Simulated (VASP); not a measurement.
# BN (P6_3mc) in VASP: a series of runs

BN is run at these levels: PBEsol; tasks: single point.

Program: VASP 6.6.1. These are calculated values, not measurements. Logs are shortened: lines on timing, memory, paths and dates and some standing lists are left out, and cuts for length are marked.

## 1. The cell of the first run

It takes space group P6_3mc (No. 186, hexagonal). The conventional cell has a = 2.566 Å, b = 2.566 Å, c = 4.198 Å, α = 90.00°, β = 90.00°, γ = 120.00°. Within 2.1 Å of B (site symmetry 3m) lie 4 N at 1.57 Å. Within 2.1 Å of N (site symmetry 3m) lie 4 B at 1.57 Å.

## 2. Single point, PBEsol

Input file INCAR:

```
SYSTEM = BN
PREC = Accurate
ENCUT = 600
EDIFF = 1E-6
ISMEAR = 0
SIGMA = 0.01
LREAL = .False.
LASPH = .True.
NELM = 120
ALGO = Normal
ISIF = 2
LWAVE = .False.
LCHARG = .False.
GGA = PS
NBANDS = 16
GGA_COMPAT = .False.
```

Input file KPOINTS:

```
regular mesh
0
Gamma
  9 9 6
  0 0 0
```

Input file POSCAR:

```
BN
1.0
    2.5663988972      0.0000000000      0.0000000000
   -1.2831994486      2.2225666412      0.0000000000
    0.0000000000      0.0000000000      4.1983510509
B N
2 2
Direct
    0.3333333333      0.6666666667     -0.0003707767
    0.6666666667      0.3333333333      0.4996292233
    0.3333333333      0.6666666667      0.3743707767
    0.6666666667      0.3333333333      0.8743707767
```

Potentials or basis: VASP PAW PBE potentials, release 64 (B, N).

On the command line:

```console
$ cat potpaw_PBE.64/B/POTCAR potpaw_PBE.64/N/POTCAR > POTCAR
$ mpirun -np 1 vasp_std > vasp.out
```

OUTCAR:

```text
SYSTEM = BN
   PREC = Accurate
   ENCUT = 600
   EDIFF = 1E-6
   ISMEAR = 0
   LREAL = .False.
   LASPH = .True.
   NELM = 120
   ISIF = 2
   GGA = PS

 ion  position               nearest neighbor table
   1  0.333  0.667  1.000-   4 1.57   4 1.57   4 1.57   3 1.57
   2  0.667  0.333  0.500-   3 1.57   3 1.57   3 1.57   4 1.57
   3  0.333  0.667  0.374-   2 1.57   2 1.57   2 1.57   1 1.57
   4  0.667  0.333  0.874-   1 1.57   1 1.57   1 1.57   2 1.57

  LATTYP: Found a hexagonal cell.
 ALAT       =     2.5663988972
 C/A-ratio  =     1.6358918543

  Lattice vectors:

 A1 = (   2.5663988972,   0.0000000000,   0.0000000000)
 A2 = (  -1.2831994486,   2.2225666412,   0.0000000000)
 A3 = (   0.0000000000,   0.0000000000,   4.1983510509)

Analysis of symmetry for initial positions (statically):
=====================================================================
 Subroutine PRICEL returns:
 Original cell was already a primitive cell.

 Routine SETGRP: Setting up the symmetry group for a
 hexagonal supercell.

 Subroutine GETGRP returns: Found 12 space group operations
 (whereof  6 operations were pure point group operations)
 out of a pool of 24 trial point group operations.

The static configuration has the point symmetry C_3v.
 The point group associated with its full space group is C_6v.

Analysis of symmetry for dynamics (positions and initial velocities):
=====================================================================
 Subroutine PRICEL returns:
 Original cell was already a primitive cell.

 Routine SETGRP: Setting up the symmetry group for a
 hexagonal supercell.

 Subroutine GETGRP returns: Found 12 space group operations
 (whereof  6 operations were pure point group operations)
 out of a pool of 24 trial point group operations.

The dynamic configuration has the point symmetry C_3v.
 The point group associated with its full space group is C_6v.

 Subroutine INISYM returns: Found 12 space group operations
 (whereof  6 operations are pure point group operations),
 and found     1 'primitive' translations

----------------------------------------------------------------------------------------

                                     Primitive cell

  volume of cell :      23.9474

  direct lattice vectors                    reciprocal lattice vectors
     2.566398897  0.000000000  0.000000000     0.389651040  0.224965133  0.000000000
[... 93 lines left out ...]
   NSW    =      0    number of steps for IOM
   IBRION =     -1    ionic relax: 0-MD 1-quasi-New 2-CG
   NFREE  =      0    steps in history (QN), initial steepest desc. (CG)
   ISIF   =      2    stress and relaxation
   ISYM   =      2    0-nonsym 1-usesym 2-fastsym
   POTIM  = 0.5000    time-step for ionic-motion
   TEBEG  =    0.0;   TEEND  =   0.0 temperature during run
   PSTRESS=    0.0 pullay stress
   NELECT =      16.0000    total number of electrons
   NUPDOWN=      -1.0000    fix difference up-down
   EMIN   =  10.00;   EMAX   =-10.00  energy-range for DOS
   EFERMI =   0.00;   METHOD = LEGACY
   ISMEAR =     0;   SIGMA  =   0.01  broadening in eV -4-tet -1-fermi 0-gaus
   EFERMI_NEDOS =   21; number of points for ismear=-14 and -15
   IALGO  =     38    algorithm
   IMIX   =      4    mixing-type and parameters
     AMIX     =   0.40;   BMIX     =  1.00
     AMIX_MAG =   1.60;   BMIX_MAG =  1.00
  volume/ion in A,a.u.               =       5.99        40.40
  Fermi-wavevector in a.u.,A,eV,Ry     =   1.431184  2.704546 27.868661  2.048289
  Thomas-Fermi vector in A             =   2.550948
   LORBIT       =      0    0 simple, 1 ext, 2 COOP (PROOUT), +10 PAW based schemes
   GGA     = PS    functional components
   LHFCALC =     F    Hartree Fock is set to
   AEXX    =    0.0000 exact exchange contribution
   IVDW    =     0    specifies the selected vdW correction
   LEPSILON=     F    determine dielectric tensor
   LRPA    =     F    only Hartree local field effects (RPA)
 non-spin polarized calculation
 Gauss-broadening in eV      SIGMA  =   0.01
  energy-cutoff  :      600.00
  volume of cell :       23.95
 maximum number of plane-waves:       818
 NGX is ok and might be reduce to    24

 number of electron      16.0000002 magnetization

 Free energy of the ion-electron system (eV)
  ---------------------------------------------------
  ext. energy  EPLUGINS =         0.00000000
  ---------------------------------------------------
  free energy    TOTEN  =       -36.62008496 eV

  energy without entropy =      -36.62008496  energy(sigma->0) =      -36.62008496

 E-fermi :   7.4574     XC(G=0): -12.9402

 val. band max:        7.3416773241   @ k =   0.0000   0.0000   0.0000
 cond. band min:      12.3738155010   @ k =   0.3333   0.3333   0.0000
 fundamental gap:      5.0321381769
 Fermi energy:         7.4573725003

 k-point     1 :       0.0000    0.0000    0.0000
  band No.  band energies     occupation
      1     -12.9223      2.00000
      2      -8.6837      2.00000
      3      -3.5053      2.00000
      4       5.1546      2.00000
      5       5.1546      2.00000
      6       7.1171      2.00000
[... 433 lines left out ...]
      3      -1.7021      2.00000
      4      -0.4240      2.00000
      5      -0.4240      2.00000
      6       1.6083      2.00000
[... 8 lines left out ...]
     15      23.1827      0.00000
     16      23.1827      0.00000

 [... further k-points ...]

------------------------ aborting loop because EDIFF is reached ----------------------------------------

  FORCE on cell =-STRESS in cart. coord.  units (eV):
  Direction    XX          YY          ZZ          XY          YZ          ZX
  --------------------------------------------------------------------------------------
  -------------------------------------------------------------------------------------
  Total       -1.5028818     -1.5028818      0.0419731      0.0000000      0.0000000      0.0000000
  in kB     -100.5489894   -100.5489894      2.8081740      0.0000000      0.0000000      0.0000000
  external PRESSURE =     -66.0966016 kB  Pullay stress =       0.0000000 kB

 VOLUME and BASIS-vectors are now :
 -----------------------------------------------------------------------------
  energy-cutoff  :      600.00
  volume of cell :       23.95
      direct lattice vectors                 reciprocal lattice vectors
     2.566398897  0.000000000  0.000000000     0.389651040  0.224965133  0.000000000
    -1.283199449  2.222566641  0.000000000     0.000000000  0.449930266  0.000000000
     0.000000000  0.000000000  4.198351051     0.000000000  0.000000000  0.238188753

 POSITION                                       TOTAL-FORCE (eV/Angst)
 -----------------------------------------------------------------------------------
     -0.00000      1.48171      4.19679         0.000000     -0.000000     -0.000655
      1.28320      0.74086      2.09762         0.000000      0.000000     -0.000655
     -0.00000      1.48171      1.57174        -0.000000      0.000000      0.000655
      1.28320      0.74086      3.67092         0.000000     -0.000000      0.000655
 -----------------------------------------------------------------------------------
    total drift:                               -0.000000      0.000000     -0.000164

  FREE ENERGIE OF THE ION-ELECTRON SYSTEM (eV)
  ---------------------------------------------------
  free  energy   TOTEN  =       -36.6200849565 eV

  energy  without entropy=      -36.6200849565  energy(sigma->0) =      -36.62008496
```

Wall time 17 s (1 thread of Intel Xeon 8481C, shared host); peak memory 0.15 GiB.

Results:

```
Free energy            : -36.6201 eV
Pressure               : -6.6 GPa
Band gap on the k mesh : 5.03 eV (least direct gap 8.07 eV)
```

Stress tensor (GPa, compression positive):
```
-10.05   0.00   0.00
  0.00 -10.05   0.00
  0.00   0.00   0.28
```

Caveat: the stress differs along the axes, from -10 to 0 GPa; the PAW data sets were made with another functional, which shifts forces and pressure a little.

## 3. Single point, PBEsol (strained cell)

Input file INCAR:

```
SYSTEM = BN
PREC     = Accurate       ! precision mode
ENCUT    = 600            ! plane-wave cutoff, eV
EDIFF    = 1E-6           ! SCF threshold, eV
ISMEAR   = 0              ! smearing method
SIGMA    = 0.02           ! smearing width, eV
LREAL    = .False.        ! projectors in reciprocal space
LASPH    = .True.         ! aspherical terms in the spheres
NELM     = 120            ! most SCF steps
ALGO     = Normal         ! electronic algorithm
ISIF     = 2              ! what is computed and relaxed
LWAVE    = .False.        ! write WAVECAR
LCHARG   = .False.        ! write CHGCAR
GGA      = PS             ! functional
NBANDS   = 16             ! bands
GGA_COMPAT= .False.
```

KPOINTS is that of step 2.

Input file POSCAR:

```
BN
1.0
    2.5663988972      0.0000000000      0.0000000000
   -1.2831994486      2.2225666412      0.0000000000
    0.0000000000      0.0000000000      4.3041754632
B N
2 2
Direct
    0.3333333333      0.6666666667     -0.0005126207
    0.6666666667      0.3333333333      0.4994873793
    0.3333333333      0.6666666667      0.3745126207
    0.6666666667      0.3333333333      0.8745126207
```

Potentials or basis: VASP PAW PBE potentials, release 64 (B, N).

On the command line:

```console
$ cat potpaw_PBE.64/B/POTCAR potpaw_PBE.64/N/POTCAR > POTCAR
$ mpirun -np 1 vasp_std > vasp.out
```

Run time: 18 s. Hardware: 1 thread of Intel Xeon 8481C, shared host; peak memory 0.16 GiB.

Results (log left out):

```yaml
Free_energy: -36.5768 eV
Pressure: -15.3 GPa
Largest_force: 0.006 eV/Å
Band_gap_on_the_k_mesh: 5.00 eV (least direct gap 7.85 eV)
```

Forces in eV/Å, atoms in the order of the input:
```
B    0.000  0.000  0.006
B    0.000  0.000  0.006
N    0.000  0.000 -0.006
N    0.000  0.000 -0.006
```

Stress tensor (GPa, compression positive):
```
-11.18   0.00   0.00
  0.00 -11.18   0.00
  0.00   0.00 -23.42
```

Levels at points of the mesh, in eV from the valence-band top:
| k point | band 6 | band 7 | band 8 | band 9 | band 10 | band 11 |
| --- | --- | --- | --- | --- | --- | --- |
| (0.00, 0.00, 0.00) | -0.28 | 0.00 | 0.00 | 7.85 | 8.29 | 8.29 |
| (0.00, 0.00, 0.50) | -1.08 | -1.08 | -1.08 | 9.26 | 9.26 | 9.75 |

Caveat: the cell differs from its parent crystal (strained cell); the stress differs along the axes, from -23 to -11 GPa; the PAW data sets were made with another functional, which shifts forces and pressure a little. A k mesh can miss the band edges.
